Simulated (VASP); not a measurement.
Here is a VASP 6.6.1 calculation.

Contents of INCAR:

```
SYSTEM = BaTiO3
  ALGO = Normal
  EDIFF = 1E-6
  ENCUT = 1340
  GGA = PE
  GGA_COMPAT = .False.
  ISIF = 2
  ISMEAR = -1
  LASPH = .True.
  LCHARG = .True.
  LDAU = .True.
  LDAUJ = 0 0 0
  LDAUL = -1 2 -1
  LDAUPRINT = 1
  LDAUTYPE = 2
  LDAUU = 0 1 0
  LELF = .True.
  LMAXMIX = 4
  LREAL = .False.
  LVHAR = .True.
  LWAVE = .False.
  NBANDS = 28
  NELM = 200
  PREC = Accurate
  SIGMA = 0.05
```

Contents of KPOINTS:

```
k-points
0
Gamma
  7 7 7
  0 0 0
```

POSCAR

```
BaTiO3
1.0
    2.8626562985      1.6527553845      2.3542953535
   -2.8626562985      1.6527553845      2.3542953535
    0.0000000000     -3.3055107691      2.3542953535
Ba Ti O
1 1 3
Direct
   -0.0049982582     -0.0049982582     -0.0049982582
    0.4816321041      0.4816321041      0.4816321041
    0.5108316707      0.0209028127      0.5108316707
    0.0209028127      0.5108316707      0.5108316707
    0.5108316707      0.5108316707      0.0209028127
```

Potentials or basis: VASP PAW PBE potentials, release 64 (Ba_sv, Ti_sv, O_h).

Run with:

```console
$ cat potpaw_PBE.64/Ba_sv/POTCAR potpaw_PBE.64/Ti_sv/POTCAR potpaw_PBE.64/O_h/POTCAR > POTCAR
$ mpirun -np 1 vasp_std > vasp.out
```

Problem. Predict the pressure.

Solution. 1.9 GPa.

Problem. Estimate the band gap on the k mesh.

Solution. 2.66 eV (least direct gap 3.11 eV).

Forces on the atoms (eV/Å):
```
Ba   0.000  0.000  0.047
Ti   0.000  0.000  0.216
O    0.089 -0.051 -0.088
O   -0.089 -0.051 -0.088
O    0.000  0.103 -0.088
```

Caveat: spin-orbit coupling is left out, which moves the levels of the heavy elements. A k mesh can miss the band edges.

Timing: the PBE+U single point behind this (5 atoms in its input) needed 2.9 min on one MPI rank of AMD EPYC 9R45 (Zen 5). The host was shared, so the time is rough.
